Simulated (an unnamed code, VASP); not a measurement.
Two plane-wave programs on BP2

```xyz
6
Lattice="4.3535 0.0000 0.0000 0.0000 4.3535 0.0000 0.0000 0.0000 4.6100" Properties=species:S:1:pos:R:3 pbc="T T T"
B     2.1767    0.0000    0.0000
B     0.0000    2.1767    2.3050
P     0.7674    0.7674    1.1525
P     3.5861    3.5861    1.1525
P     3.5861    0.7674    3.4575
P     0.7674    3.5861    3.4575
```

Alike in both runs: task relaxation of cell and atoms; functional PBE; k mesh 10 × 10 × 8; occupations gaussian, width 0.1 eV; no spin polarisation.

|  | VASP | unnamed code |
| --- | --- | --- |
| version | VASP 6.6.1 | unnamed code |
| potentials or method | VASP PAW PBE potentials, release 64 (B, P) | scalar-relativistic, plane waves, PAW |
| plane-wave cutoff (eV) | 600 | 420 |
| valence electrons in the cell | 26 | 26 |

```tsv
	VASP	unnamed code	unnamed code less VASP
gap on the k mesh at the Fermi level, each at its own relaxed structure (eV)	none	none	-
relaxed volume (Å³/atom)	14.55	14.56	+0.008
relaxed length of the cell vector where the two differ most in proportion (Å)	4.380	4.382	+0.0022
```

A gap of «none» marks a metal or a gap that the smearing closes.

How long it took:

|  | VASP | unnamed code |
| --- | --- | --- |
| wall time | not given | 86 s |
| run on | 1 core | 1 thread |
| processor | Intel Xeon Platinum 8259CL (Skylake/Cascade Lake) | Arm Neoverse V2 |
| launch command | `mpirun -np 1 vasp_std > vasp.out` | `dft run input.yaml --threads 1 --pin off --max-ram 2560MiB --backend cpu --events-out ev --progress --plain --runs-dir out` |

Each run was timed once on a shared host, so it is rough. The unnamed code's time covers its whole relaxation, of 6 steps. The unnamed code was a development build.
